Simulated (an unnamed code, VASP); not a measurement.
## One calculation of Cd3Ga2O, two programs

```xyz
6
Lattice="3.3894 0.0000 0.0000 -1.6947 2.9353 0.0000 0.0000 0.0000 12.7522" Properties=species:S:1:pos:R:3 pbc="T T T"
Cd    0.0000    0.0000    2.8215
Cd    1.6947    0.9784    7.6323
Cd    0.0000    1.9569   10.8176
Ga    0.0000    0.0000    0.1553
Ga    1.6947    0.9784    4.9669
O     0.0000    1.9569    8.6749
```

Change from the starting cell: species swapped into the MnCd2Te3 type (P3m1, No. 156).

Alike in both runs: functional PBE; k mesh 12 × 12 × 4; occupations gaussian, width 0.1 eV; no spin polarisation.

The unnamed code relaxed the structure, and its values are those at the end. VASP's run is a single point on that final structure, the one shown.

|  | VASP | unnamed code |
| --- | --- | --- |
| version | VASP 6.6.1 | unnamed code |
| potentials or method | VASP PAW PBE potentials, release 64 (Cd_sv_GW, Ga_d, O) | scalar-relativistic, plane waves, PAW |
| plane-wave cutoff (eV) | 700 | 420 |
| valence electrons in the cell | 92 | 92 |

|  | VASP | unnamed code | unnamed code less VASP |
| --- | --- | --- | --- |
| gap on the k mesh at the Fermi level (eV) | none | none | - |
| pressure (GPa) | 0.0 | 0.0 | -0.03 |

A gap of «none» marks a metal or a gap that the smearing closes. The functional is the same, so the differences come from potentials, cutoffs and numerics.

Time and hardware:

|  | unnamed code | VASP |
| --- | --- | --- |
| wall time | 7.2 min | not given |
| run on | 1 thread | 1 core |
| processor | Intel Xeon at 2.5 GHz (Skylake/Cascade Lake) | Intel Xeon Platinum 8488C (Sapphire Rapids) |
| launch command | `dft run input.yaml --threads 1 --pin off --max-ram 2560MiB --backend cpu --events-out ev --progress --plain --runs-dir out` | `mpirun -np 1 vasp_std > vasp.out` |

Each time is that of a single run on a shared host, so it is rough. The unnamed code's time covers its whole relaxation, of 6 steps. The unnamed code was a development build.
